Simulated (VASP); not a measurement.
# Lu (R-3m) in VASP: single point with PBE

Aim: the single point of Lu with PBE.

Everything below comes from runs of VASP 6.6.1. Logs are shortened: lines on timing, memory, paths and dates and some standing lists are left out, and cuts for length are marked.

### Step 1. The cell of the first run

The structure is trigonal, space group R-3m (No. 166). Conventional cell: a = 3.361 Å, b = 3.361 Å, c = 24.577 Å, α = 90.00°, β = 90.00°, γ = 120.00°. Within 4.4 Å of Lu (site symmetry -3m) lie 12 Lu at 3.36 Å. Lu (site symmetry 3m) has 12 Lu at 3.33 to 3.36 Å within 4.4 Å.

### Step 2. Single point, PBE (26.72 Å³/atom)

File INCAR:

```
PREC     = Accurate       # precision mode
ENCUT    = 520            # plane-wave cutoff, eV
EDIFF    = 1E-7           # SCF threshold, eV
ISMEAR   = -1             # smearing method
SIGMA    = 0.05           # smearing width, eV
LREAL    = F              # projectors in reciprocal space
LASPH    = T              # aspherical terms in the spheres
NELM     = 80             # most SCF steps
ALGO     = Normal         # electronic algorithm
ISIF     = 2              # what is computed and relaxed
LWAVE    = F              # write WAVECAR
LCHARG   = T              # write CHGCAR
GGA      = PE             # functional
LELF     = T              # ELF
LVHAR    = T            
NBANDS   = 44             # bands
```

File KPOINTS:

```
Automatic mesh
0
Gamma
  10 10 10
```

File POSCAR:

```
Lu
1.0
    1.6806596185      0.9703292832      8.1923196567
   -1.6806596185      0.9703292832      8.1923196567
    0.0000000000     -1.9406585664      8.1923196567
Lu
3
Direct
    0.0000000000      0.0000000000      0.0000000000
    0.7783086100      0.7783086100      0.7783086100
    0.2216913900      0.2216913900      0.2216913900
```

Potentials or basis: VASP PAW PBE potentials, release 64 (Lu).

Run with:

```console
$ cat potpaw_PBE.64/Lu/POTCAR > POTCAR
$ mpirun -np 1 vasp_std > vasp.out
```

OUTCAR:

```text
PREC = Accurate
   ENCUT = 520
   EDIFF = 1E-7
   ISMEAR = -1
   LREAL = F
   LASPH = T
   NELM = 80
   ISIF = 2
   GGA = PE

 ion  position               nearest neighbor table
   1  0.000  0.000  0.000-   2 3.36   2 3.36   3 3.36   3 3.36   2 3.36   3 3.36
   2  0.778  0.778  0.778-   3 3.33   3 3.33   3 3.33   1 3.36   1 3.36   1 3.36
   3  0.222  0.222  0.222-   2 3.33   2 3.33   2 3.33   1 3.36   1 3.36   1 3.36

  LATTYP: Found a trigonal (rhomboedric) cell.
 ALAT       =     8.4190413367
 COS(alpha) =     0.9202989134

  Lattice vectors:

 A1 = (   1.6806596185,   0.9703292832,   8.1923196567)
 A2 = (  -1.6806596185,   0.9703292832,   8.1923196567)
 A3 = (   0.0000000000,  -1.9406585664,   8.1923196567)

Analysis of symmetry for initial positions (statically):
=====================================================================
 Subroutine PRICEL returns:
 Original cell was already a primitive cell.

 Routine SETGRP: Setting up the symmetry group for a
 trigonal (rhombohedral) supercell.

 Subroutine GETGRP returns: Found 12 space group operations
 (whereof 12 operations were pure point group operations)
 out of a pool of 12 trial point group operations.

The static configuration has the point symmetry D_3d.

Analysis of symmetry for dynamics (positions and initial velocities):
=====================================================================
 Subroutine PRICEL returns:
 Original cell was already a primitive cell.

 Routine SETGRP: Setting up the symmetry group for a
 trigonal (rhombohedral) supercell.

 Subroutine GETGRP returns: Found 12 space group operations
 (whereof 12 operations were pure point group operations)
 out of a pool of 12 trial point group operations.

The dynamic configuration has the point symmetry D_3d.

 Subroutine INISYM returns: Found 12 space group operations
 (whereof 12 operations are pure point group operations),
 and found     1 'primitive' translations

----------------------------------------------------------------------------------------

                                     Primitive cell

  volume of cell :      80.1599

  direct lattice vectors                    reciprocal lattice vectors
[... 81 lines left out ...]
   ISTART =      0    job   : 0-new  1-cont  2-samecut
   ICHARG =      2    charge: 1-file 2-atom 10-const
   ISPIN  =      1    spin polarized calculation?
   LNONCOLLINEAR =      F non collinear calculations
   LSORBIT =      F    spin-orbit coupling
   LASPH  =      T    aspherical Exc in radial PAW
   ENCUT  =  520.0 eV  38.22 Ry    6.18 a.u.  15.65 15.65 15.65*2*pi/ulx,y,z
   NELM   =     80;   NELMIN=  2; NELMDL= -5     # of ELM steps
   EDIFF  = 0.1E-06   stopping-criterion for ELM
   LREAL  =      F    real-space projection
   EDIFFG = 0.1E-05   stopping-criterion for IOM
   NSW    =      0    number of steps for IOM
   IBRION =     -1    ionic relax: 0-MD 1-quasi-New 2-CG
   NFREE  =      0    steps in history (QN), initial steepest desc. (CG)
   ISIF   =      2    stress and relaxation
   ISYM   =      2    0-nonsym 1-usesym 2-fastsym
   POTIM  = 0.5000    time-step for ionic-motion
   TEBEG  =    0.0;   TEEND  =   0.0 temperature during run
   PSTRESS=    0.0 pullay stress
   NELECT =      75.0000    total number of electrons
   NUPDOWN=      -1.0000    fix difference up-down
   EMIN   =  10.00;   EMAX   =-10.00  energy-range for DOS
   EFERMI =   0.00;   METHOD = LEGACY
   ISMEAR =    -1;   SIGMA  =   0.05  broadening in eV -4-tet -1-fermi 0-gaus
   EFERMI_NEDOS =   21; number of points for ismear=-14 and -15
   IALGO  =     38    algorithm
   IMIX   =      4    mixing-type and parameters
     AMIX     =   0.40;   BMIX     =  1.00
     AMIX_MAG =   1.60;   BMIX_MAG =  1.00
  volume/ion in A,a.u.               =      26.72       180.32
  Fermi-wavevector in a.u.,A,eV,Ry     =   1.601190  3.025811 34.882750  2.563810
  Thomas-Fermi vector in A             =   2.698208
   LORBIT       =      0    0 simple, 1 ext, 2 COOP (PROOUT), +10 PAW based schemes
   GGA     = PE    functional components
   LHFCALC =     F    Hartree Fock is set to
   AEXX    =    0.0000 exact exchange contribution
   IVDW    =     0    specifies the selected vdW correction
   LEPSILON=     F    determine dielectric tensor
   LRPA    =     F    only Hartree local field effects (RPA)
 non-spin polarized calculation
  energy-cutoff  :      520.00
  volume of cell :       80.16
 maximum number of plane-waves:      2181
   NGX = 31   NGY = 31   NGZ = 31

 number of electron      75.0000015 magnetization

 Free energy of the ion-electron system (eV)
  ---------------------------------------------------
  ext. energy  EPLUGINS =         0.00000000
  ---------------------------------------------------
  free energy    TOTEN  =       -13.44696222 eV

  energy without entropy =      -13.41343920  energy(sigma->0) =      -13.43020071

 E-fermi :   2.6053     XC(G=0): -11.0821

 val. band max:        2.6052727457   @ k =  -0.1000   0.1000   0.1000
 cond. band min:       2.6101377115   @ k =   0.4000   0.2000  -0.0000
 fundamental gap:      0.0048649659
 Fermi energy:         2.6053265365

 k-point     1 :       0.0000    0.0000    0.0000
  band No.  band energies     occupation
      1     -53.4392      2.00000
      2     -53.3934      2.00000
      3     -53.3748      2.00000
      4     -24.2957      2.00000
      5     -24.2908      2.00000
      6     -23.8815      2.00000
[... 1117 lines left out ...]
     43       5.2158      0.00000
     44       5.7914      0.00000

 [... further k-points ...]

------------------------ aborting loop because EDIFF is reached ----------------------------------------

  FORCE on cell =-STRESS in cart. coord.  units (eV):
  Direction    XX          YY          ZZ          XY          YZ          ZX
  --------------------------------------------------------------------------------------
  -------------------------------------------------------------------------------------
  Total        2.4557714      2.4557714      1.5528024      0.0000000      0.0000000     -0.0000000
  in kB       49.0841721     49.0841721     31.0362850      0.0000000      0.0000000     -0.0000000
  external PRESSURE =      43.0682098 kB  Pullay stress =       0.0000000 kB

 VOLUME and BASIS-vectors are now :
 -----------------------------------------------------------------------------
  energy-cutoff  :      520.00
  volume of cell :       80.16
      direct lattice vectors                 reciprocal lattice vectors
     1.680659619  0.970329283  8.192319657     0.297502239  0.171762998  0.040688516
    -1.680659619  0.970329283  8.192319657    -0.297502239  0.171762998  0.040688516
     0.000000000 -1.940658566  8.192319657     0.000000000 -0.343525996  0.040688516

 POSITION                                       TOTAL-FORCE (eV/Angst)
 -----------------------------------------------------------------------------------
      0.00000      0.00000      0.00000         0.000000     -0.000000      0.000000
      0.00000      0.00000     19.12846        -0.000000      0.000000     -0.051576
      0.00000      0.00000      5.44850        -0.000000     -0.000000      0.051576
 -----------------------------------------------------------------------------------
    total drift:                                0.000000      0.000000     -0.000000

  FREE ENERGIE OF THE ION-ELECTRON SYSTEM (eV)
  ---------------------------------------------------
  free  energy   TOTEN  =       -13.4469622231 eV

  energy  without entropy=      -13.4134391960  energy(sigma->0) =      -13.43020071
```

OSZICAR:

```text
N       E                     dE             d eps       ncg     rms          rms(c)
DAV:   1     0.572566485450E+03    0.57257E+03   -0.26604E+04 14228   0.560E+03
DAV:   2     0.668789917631E+02   -0.50569E+03   -0.48553E+03 13120   0.776E+02
[... 12 lines left out ...]
DAV:  15    -0.134469659708E+02   -0.37379E-05   -0.66322E-05 11992   0.963E-02    0.139E-02
DAV:  16    -0.134469632439E+02    0.27269E-05   -0.87695E-06 17908   0.560E-02    0.791E-03
DAV:  17    -0.134469624664E+02    0.77747E-06   -0.46368E-06 12196   0.289E-02    0.402E-03
DAV:  18    -0.134469624721E+02   -0.57335E-08   -0.10293E-06 15740   0.237E-02    0.368E-03
DAV:  19    -0.134469622647E+02    0.20745E-06   -0.97817E-08  6292   0.326E-02    0.259E-03
DAV:  20    -0.134469622231E+02    0.41622E-07   -0.22398E-07  8296   0.188E-02
   1 F= -.13446962E+02 E0= -.13430201E+02  d E =-.335230E-01
```

It took 57 min on 1 thread of Intel Xeon Platinum 8124M at 3.00GHz (Skylake/Cascade Lake), shared host; peak memory 0.77 GiB.

What came out:

| Item | Value |
| --- | --- |
| Free energy | -13.4470 eV |
| Pressure | 4.3 GPa |
| Largest force | 0.052 eV/Å |
| Band gap on the k mesh | zero (an odd number of electrons rules out a gap without spin polarisation) |

Forces on the atoms (eV/Å):
```
Lu   0.000  0.000  0.000
Lu   0.000  0.000 -0.052
Lu   0.000  0.000  0.052
```

Stress tensor (GPa, compression positive):
```
4.91 0.00 0.00
0.00 4.91 0.00
0.00 0.00 3.10
```

Caveat: the cell stands under pressure; spin-orbit coupling is left out, which moves the levels of the heavy elements.
